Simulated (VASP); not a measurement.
# AlV2N3 (P-3m1) in VASP: further runs

AlV2N3 is run at these levels: PBE; tasks: relaxation of cell and atoms, single point.

Everything below comes from runs of VASP 6.6.1. Logs are shortened: lines on timing, memory, paths and dates and some standing lists are left out, and cuts for length are marked.

### Step 1. The cell of the first run

Symmetry: P-3m1, No. 164, trigonal system. Conventional cell: a = 2.930 Å, b = 2.930 Å, c = 7.040 Å, α = 90.00°, β = 90.00°, γ = 120.00°. Al (site symmetry -3m) has 6 N at 2.04 Å within 2.7 Å. Within 2.7 Å of V (site symmetry 3m) lie 6 N at 1.99 to 2.16 Å and 3 V at 2.68 Å. Within 2.7 Å of N (site symmetry 3m) lie 3 Al at 2.04 Å and 3 V at 2.16 Å. Within 2.6 Å of N (site symmetry -3m) lie 6 V at 1.99 Å.

### Step 2. Relaxation of cell and atoms, PBE

File INCAR:

```
SYSTEM = AlV2N3
PREC = Accurate
ENCUT = 600
EDIFF = 1E-6
ISMEAR = 0
SIGMA = 0.1
LREAL = .FALSE.
LASPH = .TRUE.
NELM = 60
ALGO = Normal
ISIF = 3
LWAVE = .FALSE.
LCHARG = .FALSE.
GGA = PE
IBRION = 2
NSW = 90
EDIFFG = -0.04
```

File KPOINTS:

```
Automatic mesh
0
G
  6 6 4
  0 0 0
```

File POSCAR:

```
AlV2N3
1.0
    2.9299266882      0.0000000000      0.0000000000
   -1.4649633441      2.5373909432      0.0000000000
    0.0000000000      0.0000000000      7.0397807599
Al V N
1 2 3
Direct
    0.0000000000      0.0000000000      0.5000000000
    0.6666666667      0.3333333333      0.8523654364
    0.3333333333      0.6666666667      0.1476345636
    0.3333333333      0.6666666667      0.6620015939
    0.6666666667      0.3333333333      0.3379984061
    0.0000000000      0.0000000000      0.0000000000
```

Potentials or basis: VASP PAW PBE potentials, release 64 (Al, V_sv, N).

Started as:

```bash
cat potpaw_PBE.64/Al/POTCAR potpaw_PBE.64/V_sv/POTCAR potpaw_PBE.64/N/POTCAR > POTCAR
mpirun -np 1 vasp_std > vasp.out
```

OUTCAR:

```text
SYSTEM = AlV2N3
   PREC = Accurate
   ENCUT = 600
   EDIFF = 1E-6
   ISMEAR = 0
   LREAL = .FALSE.
   LASPH = .TRUE.
   NELM = 60
   ISIF = 3
   GGA = PE
   IBRION = 2
   NSW = 90
   EDIFFG = -0.04

 ion  position               nearest neighbor table
   1  0.000  0.000  0.500-   4 2.04   5 2.04   4 2.04   5 2.04   5 2.04   4 2.04   2 3.00   3 3.00
                             3 3.00   2 3.00   3 3.00   2 3.00
   2  0.667  0.333  0.852-   6 1.99   6 1.99   6 1.99   4 2.16   4 2.16   4 2.16   3 2.68   3 2.68
                             3 2.68   1 3.00   1 3.00   1 3.00
   3  0.333  0.667  0.148-   6 1.99   6 1.99   6 1.99   5 2.16   5 2.16   5 2.16   2 2.68   2 2.68
                             2 2.68   1 3.00   1 3.00   1 3.00
   4  0.333  0.667  0.662-   1 2.04   1 2.04   1 2.04   2 2.16   2 2.16   2 2.16
   5  0.667  0.333  0.338-   1 2.04   1 2.04   1 2.04   3 2.16   3 2.16   3 2.16
   6  0.000  0.000  0.000-   2 1.99   3 1.99   3 1.99   2 1.99   2 1.99   3 1.99

  LATTYP: Found a hexagonal cell.
 ALAT       =     2.9299266882
 C/A-ratio  =     2.4027156680

  Lattice vectors:

 A1 = (   2.9299266882,   0.0000000000,   0.0000000000)
 A2 = (  -1.4649633441,   2.5373909432,   0.0000000000)
 A3 = (   0.0000000000,   0.0000000000,   7.0397807599)

Analysis of symmetry for initial positions (statically):
=====================================================================
 Subroutine PRICEL returns:
 Original cell was already a primitive cell.

 Routine SETGRP: Setting up the symmetry group for a
 hexagonal supercell.

 Subroutine GETGRP returns: Found 12 space group operations
 (whereof 12 operations were pure point group operations)
 out of a pool of 24 trial point group operations.

The static configuration has the point symmetry D_3d.

Analysis of symmetry for dynamics (positions and initial velocities):
=====================================================================
 Subroutine PRICEL returns:
 Original cell was already a primitive cell.

 Routine SETGRP: Setting up the symmetry group for a
 hexagonal supercell.

 Subroutine GETGRP returns: Found 12 space group operations
 (whereof 12 operations were pure point group operations)
 out of a pool of 24 trial point group operations.

The dynamic configuration has the point symmetry D_3d.

 Subroutine INISYM returns: Found 12 space group operations
 (whereof 12 operations are pure point group operations),
 and found     1 'primitive' translations

----------------------------------------------------------------------------------------

                                     Primitive cell

  volume of cell :      52.3363

  direct lattice vectors                    reciprocal lattice vectors
     2.929926688  0.000000000  0.000000000     0.341305468  0.197052804  0.000000000
    -1.464963344  2.537390943  0.000000000     0.000000000  0.394105608  0.000000000
     0.000000000  0.000000000  7.039780760     0.000000000  0.000000000  0.142049878

  length of vectors
     2.929926688  2.929926688  7.039780760     0.394105608  0.394105608  0.142049878

  position of ions in fractional coordinates (direct lattice)
     0.000000000  0.000000000  0.500000000
     0.666666667  0.333333333  0.852365436
     0.333333333  0.666666667  0.147634564
     0.333333333  0.666666667  0.662001594
     0.666666667  0.333333333  0.337998406
     0.000000000  0.000000000  0.000000000

  ion indices of the primitive-cell ions
   primitive index   ion index
                 1           1
                 2           2
                 3           3
                 4           4
                 5           5
                 6           6

----------------------------------------------------------------------------------------

 KPOINTS: Automatic mesh

Automatic generation of k-mesh.
 Grid dimensions read from file:
 generate k-points for:    6    6    4

 Generating k-lattice:

  Cartesian coordinates                     Fractional coordinates (reciprocal lattice)
[... 45 lines left out ...]
  energy-cutoff  :      600.00
  volume of cell :       52.34
      direct lattice vectors                 reciprocal lattice vectors
     2.929926688  0.000000000  0.000000000     0.341305468  0.197052804  0.000000000
    -1.464963344  2.537390943  0.000000000     0.000000000  0.394105608  0.000000000
     0.000000000  0.000000000  7.039780760     0.000000000  0.000000000  0.142049878

 POSITION                                       TOTAL-FORCE (eV/Angst)
 -----------------------------------------------------------------------------------
      0.00000      0.00000      3.51989        -0.000000      0.000000      0.000000
      1.46496      0.84580      6.00047        -0.000000     -0.000000     -0.047899
     -0.00000      1.69159      1.03931         0.000000      0.000000      0.047899
     -0.00000      1.69159      4.66035        -0.000000      0.000000     -0.020973
      1.46496      0.84580      2.37943        -0.000000     -0.000000      0.020973
      0.00000      0.00000      0.00000        -0.000000      0.000000      0.000000
 -----------------------------------------------------------------------------------
    total drift:                               -0.000000      0.000000      0.000000

  FREE ENERGIE OF THE ION-ELECTRON SYSTEM (eV)
  ---------------------------------------------------
  free  energy   TOTEN  =       -53.0040883712 eV

  energy  without entropy=      -52.9907444612  energy(sigma->0) =      -52.99741642

--------------------------------------- Ionic step        2  -------------------------------------------

 number of electron      44.0000003 magnetization

 Free energy of the ion-electron system (eV)
  ---------------------------------------------------
  ext. energy  EPLUGINS =         0.00000000
  ---------------------------------------------------
  free energy    TOTEN  =       -53.00404975 eV

  energy without entropy =      -52.99066486  energy(sigma->0) =      -52.99735731

 E-fermi :  11.4503     XC(G=0): -13.0691

 val. band max:       11.4401175948   @ k =   0.0000   0.1667   0.2500
 cond. band min:      11.4850753451   @ k =   0.3333  -0.0000   0.5000
 fundamental gap:      0.0449577503
 Fermi energy:        11.4502548602

 k-point     1 :       0.0000    0.0000    0.0000
  band No.  band energies     occupation
      1     -53.9529      2.00000
      2     -53.8555      2.00000
      3     -28.0566      2.00000
      4     -27.6423      2.00000
      5     -27.6423      2.00000
      6     -27.6029      2.00000
[... 685 lines left out ...]
     25      12.5297      0.00000
     26      12.5297      0.00000

------------------------ aborting loop because EDIFF is reached ----------------------------------------

  FORCE on cell =-STRESS in cart. coord.  units (eV):
  Direction    XX          YY          ZZ          XY          YZ          ZX
  --------------------------------------------------------------------------------------
  -------------------------------------------------------------------------------------
  Total       -0.1861548     -0.1861548     -0.1631377      0.0000000     -0.0000000     -0.0000000
  in kB       -5.6829713     -5.6829713     -4.9802994      0.0000000     -0.0000000     -0.0000000
  external PRESSURE =      -5.4487473 kB  Pullay stress =       0.0000000 kB

 VOLUME and BASIS-vectors are now :
 -----------------------------------------------------------------------------
  energy-cutoff  :      600.00
  volume of cell :       52.48
      direct lattice vectors                 reciprocal lattice vectors
     2.932443394  0.000000000 -0.000000000     0.341012550  0.196883688  0.000000000
    -1.466221697  2.539570475  0.000000000    -0.000000000  0.393767375 -0.000000000
    -0.000000000  0.000000000  7.047247206     0.000000000 -0.000000000  0.141899379

 POSITION                                       TOTAL-FORCE (eV/Angst)
 -----------------------------------------------------------------------------------
      2.93244      0.00000      3.52362        -0.000000      0.000000      0.000000
      1.46622      0.84652      6.00452        -0.000000      0.000000      0.037802
     -0.00000      1.69305      1.04273         0.000000     -0.000000     -0.037802
     -0.00000      1.69305      4.66428         0.000000      0.000000     -0.015226
      1.46622      0.84652      2.38297        -0.000000      0.000000      0.015226
      2.93244      0.00000     -0.00000        -0.000000      0.000000      0.000000
 -----------------------------------------------------------------------------------
    total drift:                                0.000000     -0.000000      0.000000

  FREE ENERGIE OF THE ION-ELECTRON SYSTEM (eV)
  ---------------------------------------------------
  free  energy   TOTEN  =       -53.0040497539 eV

  energy  without entropy=      -52.9906648572  energy(sigma->0) =      -52.99735731

 reached required accuracy - stopping structural energy minimisation
```

It took 27 s on 1 thread of Intel Xeon 6975P-C (Granite Rapids), shared host; peak memory 0.2 GiB.

What came out:

```
Free energy                           : -53.0040 eV
Relaxed volume                        : 8.75 Å³/atom
Relaxed cell                          : a = 2.932 Å, b = 2.932 Å, c = 7.047 Å, α = 90.00°, β = 90.00°, γ = 120.00°
Space group after relaxing (to 0.1 Å) : P-3m1 (No. 164)
Ionic steps                           : 2
Pressure after relaxing               : -0.5 GPa
Largest force after relaxing          : 0.038 eV/Å
Band gap on the k mesh                : zero (bands 22 and 23 overlap by 1.25 eV)
```

Forces in eV/Å, atoms in the order of the input:
```
Al   0.000  0.000  0.000
V    0.000  0.000  0.038
V    0.000  0.000 -0.038
N    0.000  0.000 -0.015
N    0.000  0.000  0.015
N    0.000  0.000  0.000
```

Final structure:
```
Al V N
1.0
     2.93244    0.00000    0.00000
    -1.46622    2.53957    0.00000
     0.00000    0.00000    7.04725
Al V N
1 2 3
Direct
  0.00000 0.00000 0.50000
  0.66667 0.33333 0.85204
  0.33333 0.66667 0.14796
  0.33333 0.66667 0.66186
  0.66667 0.33333 0.33814
  0.00000 0.00000 0.00000
```

Caveat: the k points lie up to 0.41 Å⁻¹ apart in the final cell, too coarse for converged energies and pressures of a metal; the run has no spin polarisation.

### Step 3. Single point, PBE, collinear spin, antiferromagnetic start

This run uses another cell than the first one, of 12.37 Å³/atom.

File INCAR:

```
PREC     = Accurate       # precision mode
ENCUT    = 520            # plane-wave cutoff, eV
EDIFF    = 1E-7           # SCF threshold, eV
ISMEAR   = 0              # smearing method
SIGMA    = 0.1            # smearing width, eV
LREAL    = False          # projectors in reciprocal space
LASPH    = True           # aspherical terms in the spheres
NELM     = 150            # most SCF steps
ALGO     = Normal         # electronic algorithm
ISIF     = 2              # what is computed and relaxed
LWAVE    = False          # write WAVECAR
LCHARG   = True           # write CHGCAR
ISPIN    = 2              # spin polarisation
MAGMOM   = 0 2 -2 0 0 0   # initial moments
LORBIT   = 11             # projections on sites
LMAXMIX  = 4              # l up to which the mixer works
GGA      = PE             # functional
LELF     = True           # ELF
LVHAR    = True         
NBANDS   = 35             # bands
```

File KPOINTS:

```
regular mesh
0
Gamma
  6 6 2
```

File POSCAR:

```
AlV2N3
1.0
    3.2704990200      0.0000000000      0.0000000000
   -1.6352495100      2.8323352300      0.0000000000
    0.0000000000      0.0000000000      8.0110538000
Al V N
1 2 3
Direct
    0.0000000000      0.0000000000      0.5000000000
    0.6666666700      0.3333333300      0.8333333300
    0.3333333300      0.6666666700      0.1666666700
    0.3333333300      0.6666666700      0.6666666700
    0.6666666700      0.3333333300      0.3333333300
    0.0000000000      0.0000000000      0.0000000000
```

Potentials or basis: VASP PAW PBE potentials, release 64 (Al, V_sv, N).

Started as:

```bash
cat potpaw_PBE.64/Al/POTCAR potpaw_PBE.64/V_sv/POTCAR potpaw_PBE.64/N/POTCAR > POTCAR
mpirun -np 1 vasp_std > vasp.out
```

Wall time 37 s (1 thread of Intel Xeon 6975P-C (Granite Rapids), shared host); peak memory 0.23 GiB.

It converged, with:

* Free energy: -48.8165 eV
* Pressure: -42.5 GPa
* Largest force: 0.953 eV/Å
* Band gap on the k mesh: zero (filled and empty bands overlap)
* Net moment: 0.00 μB per cell
* Site moments: Al +0.00; V +1.73, -1.73; N -0.03, +0.03, +0.00 μB
* Valence electrons inside the program's atomic spheres: Al 0.56; V 11.14; N 3.57, 3.56 (each value once)

Forces on the atoms (eV/Å):
```
Al   0.000  0.000  0.000
V    0.000  0.000  0.953
V    0.000  0.000 -0.953
N    0.000  0.000 -0.629
N    0.000  0.000  0.629
N    0.000  0.000  0.000
```

Stress tensor (GPa, compression positive):
```
-43.15   0.00   0.00
  0.00 -43.15   0.00
  0.00   0.00 -41.09
```

Levels at points of the mesh, in eV from the Fermi level:
Spin up:
| k point | band 19 | band 20 | band 21 | band 22 | band 23 | band 24 | band 25 | band 26 |
| --- | --- | --- | --- | --- | --- | --- | --- | --- |
| (0.00, 0.00, 0.00) | -1.12 | -1.12 | -0.77 | -0.77 | -0.55 | 1.16 | 1.32 | 1.32 |
| (0.50, 0.00, 0.00) | -2.51 | -2.48 | -1.47 | 0.05 | 0.23 | 0.78 | 1.57 | 1.96 |
| (0.00, 0.00, 0.50) | -1.29 | -1.29 | -0.76 | -0.76 | -0.27 | 1.29 | 1.29 | 1.40 |
| (0.50, 0.00, 0.50) | -2.76 | -2.06 | -1.15 | 0.04 | 0.29 | 0.72 | 1.35 | 1.80 |
Spin down:
```csv
k point,band 19,band 20,band 21,band 22,band 23,band 24,band 25,band 26
"(0.00, 0.00, 0.00)",-1.12,-1.12,-0.77,-0.77,-0.55,1.16,1.32,1.32
"(0.50, 0.00, 0.00)",-2.51,-2.48,-1.47,0.05,0.23,0.78,1.57,1.96
"(0.00, 0.00, 0.50)",-1.29,-1.29,-0.76,-0.76,-0.27,1.29,1.29,1.40
"(0.50, 0.00, 0.50)",-2.76,-2.06,-1.15,0.04,0.29,0.72,1.35,1.80
```

Caveat: the k points lie up to 0.39 Å⁻¹ apart, too coarse for converged energies and pressures of a metal. With open d or f shells a metallic result of PBE can be an artefact of self-interaction; +U or a hybrid may open a gap.

### Step 4. Relaxation of cell and atoms, PBE

File INCAR:

```
PREC = Accurate
ENCUT = 600
EDIFF = 1E-6
ISMEAR = 0
SIGMA = 0.1
LREAL = F
LASPH = T
NELM = 60
ALGO = Normal
ISIF = 3
LWAVE = F
LCHARG = F
GGA = PE
IBRION = 2
NSW = 100
EDIFFG = -0.01
```

File KPOINTS:

```
Automatic mesh
0
Gamma
  12 12 6
```

File POSCAR:

```
AlV2N3
1.0
    2.9299266882      0.0000000000      0.0000000000
   -1.4649633441      2.5373909432      0.0000000000
    0.0000000000      0.0000000000      7.0397807599
Al V N
1 2 3
Direct
    0.0000000000      0.0000000000      0.5000000000
    0.6666666667      0.3333333333      0.8523654364
    0.3333333333      0.6666666667      0.1476345636
    0.3333333333      0.6666666667      0.6620015939
    0.6666666667      0.3333333333      0.3379984061
    0.0000000000      0.0000000000      0.0000000000
```

Started as:

```bash
cat potpaw_PBE.64/Al/POTCAR potpaw_PBE.64/V_sv/POTCAR potpaw_PBE.64/N/POTCAR > POTCAR
mpirun -np 1 vasp_std > vasp.out
```

Run time: 3.2 min. Hardware: 1 thread of Intel Xeon 6975P-C (Granite Rapids), shared host; peak memory 0.3 GiB.

The run converged. Its results:

```
Free energy                           : -53.0325 eV
Relaxed volume                        : 8.73 Å³/atom
Relaxed cell                          : a = 2.927 Å, b = 2.927 Å, c = 7.058 Å, α = 90.00°, β = 90.00°, γ = 120.00°
Space group after relaxing (to 0.1 Å) : P-3m1 (No. 164)
Energy gained by relaxing             : 0.2 meV/atom
Ionic steps                           : 7
Pressure after relaxing               : -0.1 GPa
Largest force after relaxing          : 0.005 eV/Å
Band gap on the k mesh                : zero (bands 22 and 23 overlap by 1.27 eV)
```

Forces on the atoms (eV/Å):
```
Al   0.000  0.000  0.000
V    0.000  0.000 -0.005
V    0.000  0.000  0.005
N    0.000  0.000  0.005
N    0.000  0.000 -0.005
N    0.000  0.000  0.000
```

Step by step:
| step | energy change (eV) | largest force (eV/Å) | pressure (GPa) | volume (Å³) |
| --- | --- | --- | --- | --- |
| 1 | 0.0000 | 0.1319 | 0.19 | 52.34 |
| 2 | -0.0010 | 0.0737 | -0.41 | 52.41 |
| 3 | -0.0011 | 0.0442 | -0.27 | 52.40 |
| 4 | -0.0012 | 0.0084 | 0.23 | 52.30 |
| 5 | -0.0012 | 0.0115 | 0.09 | 52.33 |
| 6 | -0.0012 | 0.0128 | 0.09 | 52.34 |
| 7 | -0.0012 | 0.0054 | -0.08 | 52.36 |

Final structure:
```cif
data_structure
_symmetry_space_group_name_H-M 'P 1'
_symmetry_Int_Tables_number 1
_cell_length_a 2.9268
_cell_length_b 2.9268
_cell_length_c 7.0581
_cell_angle_alpha 90.000
_cell_angle_beta 90.000
_cell_angle_gamma 120.000
_cell_volume 52.36
loop_
_atom_site_label
_atom_site_type_symbol
_atom_site_fract_x
_atom_site_fract_y
_atom_site_fract_z
_atom_site_occupancy
Al1 Al 0.00000 0.00000 0.50000 1
V1 V 0.66667 0.33333 0.85170 1
V2 V 0.33333 0.66667 0.14830 1
N1 N 0.33333 0.66667 0.66156 1
N2 N 0.66667 0.33333 0.33844 1
N3 N 0.00000 0.00000 0.00000 1
```

Levels at points of the mesh, in eV from the Fermi level:
```csv
k point,band 19,band 20,band 21,band 22,band 23,band 24,band 25,band 26
"(0.00, 0.00, 0.00)",-1.82,-1.82,-1.50,-1.50,-0.94,0.35,0.35,0.73
"(0.50, 0.00, 0.00)",-3.82,-3.51,-3.20,0.33,0.42,0.94,1.09,1.12
"(0.00, 0.00, 0.50)",-2.34,-2.34,-1.45,-1.45,-0.64,0.34,0.34,0.84
"(0.50, 0.00, 0.50)",-4.13,-3.03,-2.59,0.22,0.43,0.89,0.93,1.23
```

Caveat: the run has no spin polarisation. With open d or f shells a metallic result of PBE can be an artefact of self-interaction; +U or a hybrid may open a gap.

### Step 5. The runs side by side

```csv
task,spin,cell,k mesh,cutoff (eV),gap on the mesh (eV),pressure (GPa),largest force (eV/Å)
relaxation of cell and atoms,off,"relaxed from a = 2.930, b = 2.930, c = 7.040 Å, angles 90.0, 90.0, 120.0°, 6 atoms, atomic positions A",6 × 6 × 4,600,none,-0.5,0.04
single point,"collinear, antiferromagnetic start","a = 3.270, b = 3.270, c = 8.011 Å, angles 90.0, 90.0, 120.0°, 6 atoms, atomic positions B",6 × 6 × 2,520,none,-42.5,0.95
relaxation of cell and atoms,off,"relaxed from a = 2.930, b = 2.930, c = 7.040 Å, angles 90.0, 90.0, 120.0°, 6 atoms, atomic positions A",12 × 12 × 6,600,none,-0.1,0.01
```

Alike in all rows: level PBE; potentials or basis VASP PAW PBE potentials, release 64 (Al, V_sv, N); smearing gaussian 0.1 eV.

Caveats: some runs use coarse meshes.

Total energies depend on the potentials used, so only differences within one code and one set of settings carry meaning.
